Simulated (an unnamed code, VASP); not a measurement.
## Ag2O in VASP and in the unnamed code

Contents of INCAR:

```
ALGO     = Normal         # electronic algorithm
EDIFF    = 1E-6           # SCF threshold, eV
ENCUT    = 600            # plane-wave cutoff, eV
GGA      = PE             # functional
GGA_COMPAT= False        
ISIF     = 2              # what is computed and relaxed
ISMEAR   = -1             # smearing method
LASPH    = True           # aspherical terms in the spheres
LCHARG   = False          # write CHGCAR
LREAL    = False          # projectors in reciprocal space
LWAVE    = False          # write WAVECAR
NBANDS   = 37             # bands
NELM     = 120            # most SCF steps
PREC     = Accurate       # precision mode
SIGMA    = 0.02           # smearing width, eV
```

KPOINTS

```
k-points
0
Gamma
  4 4 4
```

Contents of POSCAR:

```
Ag2O
1.0
    4.8121368423      0.0000000000      0.0000000000
    0.0000000000      4.8121368423      0.0000000000
    0.0000000000      0.0000000000      4.8121368423
Ag O
4 2
Direct
    0.2500000000      0.2500000000      0.2500000000
    0.2500000000      0.7500000000      0.7500000000
    0.7500000000      0.7500000000      0.2500000000
    0.7500000000      0.2500000000      0.7500000000
    0.0000000000      0.0000000000      0.0000000000
    0.5000000000      0.5000000000      0.5000000000
```

Input for the unnamed code:

```yaml
crystal:
  lattice:
    - [4.8121368423, 0.0, 0.0]
    - [0.0, 4.8121368423, 0.0]
    - [0.0, 0.0, 4.8121368423]
  atoms:
    - { symbol: Ag, position: [0.25, 0.25, 0.25] }
    - { symbol: Ag, position: [0.25, 0.75, 0.75] }
    - { symbol: Ag, position: [0.75, 0.75, 0.25] }
    - { symbol: Ag, position: [0.75, 0.25, 0.75] }
    - { symbol: O, position: [0.0, 0.0, 0.0] }
    - { symbol: O, position: [0.5, 0.5, 0.5] }
kpoints:
  mp_grid: { grid: [4, 4, 4] }
hamiltonian:
  xc: pbe
scf:
  occupations: { method: fermi_dirac, width: 0.02 }
  n_extra_bands: 5
output:
  forces: true
  stress: true
  eigenvalues: true
```

Alike in both runs: task single point; functional PBE; k mesh 4 × 4 × 4; occupations fermi-dirac, width 0.02 eV; no spin polarisation.

|  | VASP | unnamed code |
| --- | --- | --- |
| version | VASP 6.6.1 | unnamed code |
| potentials or method | VASP PAW PBE potentials, release 64 (Ag, O) | plane waves, PAW |
| plane-wave cutoff (eV) | 600 | 420 |
| valence electrons in the cell | 56 | 88 |

|  | VASP | unnamed code | unnamed code less VASP |
| --- | --- | --- | --- |
| pressure (GPa) | -0.1 | 0.1 | +0.15 |

VASP's potentials hold 56 valence electrons a cell and the unnamed code's 88, so a difference there can come from the potentials and not from the codes.

Time and hardware:

- unnamed code: 1.5 s of wall time on 2 threads of an Arm Neoverse V2, started by `dft run input.yaml --threads 2 --pin off --max-ram 3686MiB --backend cpu --events-out ev --progress --plain --runs-dir out`.

Each run was timed once on a shared host, so it is rough. A run may also have computed things that aren't shown. The unnamed code was a development build. These times show the scale of the cost.
